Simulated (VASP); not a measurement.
CaBr: single point with PBEsol

CaBr:

```
CELL_PARAMETERS angstrom
4.01260 0.00000 0.00000
-2.00630 3.47501 0.00000
0.00000 0.00000 4.44695
ATOMIC_POSITIONS crystal
Ca 0.00000 0.00000 0.00000
Br 0.33333 0.66667 0.50000
```

- Program: VASP 6.6.1
- Task: single point
- Functional: PBEsol
- Potentials or basis: VASP PAW PBE potentials, release 64 (Ca_sv, Br)
- Cutoff: 500 eV
- k mesh: 9 × 9 × 7
- Occupations: methfessel-paxton, width 0.1 eV
- Spin: no spin polarisation
- Dipole correction: no
- Further INCAR settings: ALGO = Normal; EDIFF = 1e-06; NBANDS = 16

| Quantity | Value |
| --- | --- |
| Pressure | -2.5 GPa |
| Band gap on the k mesh | zero (an odd number of electrons rules out a gap without spin polarisation) |

Stress tensor (GPa, compression positive):
```
-2.70  0.00  0.00
 0.00 -2.70  0.00
 0.00  0.00 -2.12
```

Levels at points of the mesh, in eV from the Fermi level:
| k point | band 4 | band 5 | band 6 | band 7 | band 8 | band 9 | band 10 | band 11 | band 12 | band 13 |
| --- | --- | --- | --- | --- | --- | --- | --- | --- | --- | --- |
| (0.00, 0.00, 0.00) | -23.43 | -17.34 | -5.38 | -4.46 | -4.46 | -1.94 | 0.45 | 2.16 | 2.16 | 2.64 |

Run time: 50 s on 1 thread of Intel Xeon 8481C, with other jobs on the host, peak memory 0.2 GiB.

Caveat: the PAW data sets were made with another functional, which shifts forces and pressure a little; an odd number of electrons without spin polarisation forces a metal; a magnetic or distorted state may lie lower.
